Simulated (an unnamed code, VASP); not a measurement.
**Two plane-wave programs on AlCo3**

```
CELL_PARAMETERS angstrom
-2.37196 2.37196 2.37196
2.37196 -2.37196 2.37196
2.37196 2.37196 -2.37196
ATOMIC_POSITIONS crystal
Al 0.00000 0.00000 0.00000
Co 0.00000 0.50000 0.50000
Co 0.50000 0.00000 0.50000
Co 0.50000 0.50000 0.00000
```

Alike in both runs: task relaxation of cell and atoms; functional PBE; k mesh 6 × 6 × 6; occupations gaussian, width 0.1 eV; collinear spin.

|  | VASP | unnamed code |
| --- | --- | --- |
| version | VASP 6.6.1 | unnamed code |
| potentials or method | VASP PAW PBE potentials, release 64 (Al, Co), cutoff 600 eV | scalar-relativistic, plane waves, PAW |
| valence electrons in the cell | 30 | 54 |

|  | VASP | unnamed code | unnamed code less VASP |
| --- | --- | --- | --- |
| gap on the k mesh at the Fermi level, each at its own relaxed structure (eV) | none | none | - |
| net moment per atom (μB) | 1.07 | 1.08 | +0.011 |
| size of the moment on the site where the two differ most (μB) | 1.46 | 1.48 | +0.020 |
| relaxed volume (Å³/atom) | 13.26 | 13.32 | +0.065 |
| relaxed length of the cell vector where the two differ most in proportion (Å) | 4.099 | 4.106 | +0.0067 |

Site moments also hang on the region over which each program counts them. A gap of «none» marks a metal or a gap that the smearing closes. VASP's potentials hold 30 valence electrons a cell and the unnamed code's 54, so a difference there can come from the potentials and not from the codes.

Time and hardware:

|  | VASP | unnamed code |
| --- | --- | --- |
| wall time | not given | 13 s |
| run on | 1 core | 1 thread |
| processor | virtual AMD Turin | Arm Neoverse V1 |
| launch command | `mpirun -np 1 vasp_std > vasp.out` | `dft run input.yaml --threads 1 --pin off --max-ram 2560MiB --backend cpu --events-out ev --progress --plain --runs-dir out` |

Each time is that of a single run on a host shared with other jobs, which can slow it. The unnamed code's time covers its whole relaxation, of 3 steps. The unnamed code was a development build.
